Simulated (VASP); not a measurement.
A run of VASP 6.6.1 is set up as follows.

File INCAR:

```
  PREC = Accurate
  ENCUT = 600
  EDIFF = 1E-6
  ISMEAR = 0
  SIGMA = 0.05
  LREAL = False
  LASPH = True
  NELM = 120
  ALGO = Normal
  ISIF = 2
  LWAVE = False
  LCHARG = True
  GGA = PS
  LELF = True
  LVHAR = True
  NBANDS = 15
  GGA_COMPAT = False
```

The input KPOINTS:

```
Automatic mesh
0
Gamma
  6 6 6
  0.5 0.5 0.5
```

POSCAR

```
FrF
1.0
    3.6993671563      0.0000000000      0.0000000000
    0.0000000000      3.6993671563      0.0000000000
    0.0000000000      0.0000000000      3.6993671563
Fr F
1 1
Direct
    0.0000000000      0.0000000000      0.0000000000
    0.5000000000      0.5000000000      0.5000000000
```

Potentials or basis: VASP PAW PBE potentials, release 64 (Fr_sv, F).

The run is started by

```console
$ cat potpaw_PBE.64/Fr_sv/POTCAR potpaw_PBE.64/F/POTCAR > POTCAR
$ mpirun -np 1 vasp_std > vasp.out
```

Q: Estimate the band gap on the k mesh.

A: 5.92 eV.

Q: What does it give for the pressure?

A: -0.2 GPa.

Caveat: the PAW data sets were made with another functional, which shifts forces and pressure a little; spin-orbit coupling is left out, which moves the levels of the heavy elements; a shifted mesh leaves out Γ, where band edges can lie. A k mesh can miss the band edges.

Run time: the PBEsol single point behind this (2 atoms in its input) took 12 s of wall time on one MPI rank of Intel Xeon Platinum 8488C (Sapphire Rapids). The host was shared with other jobs, which can slow a run.
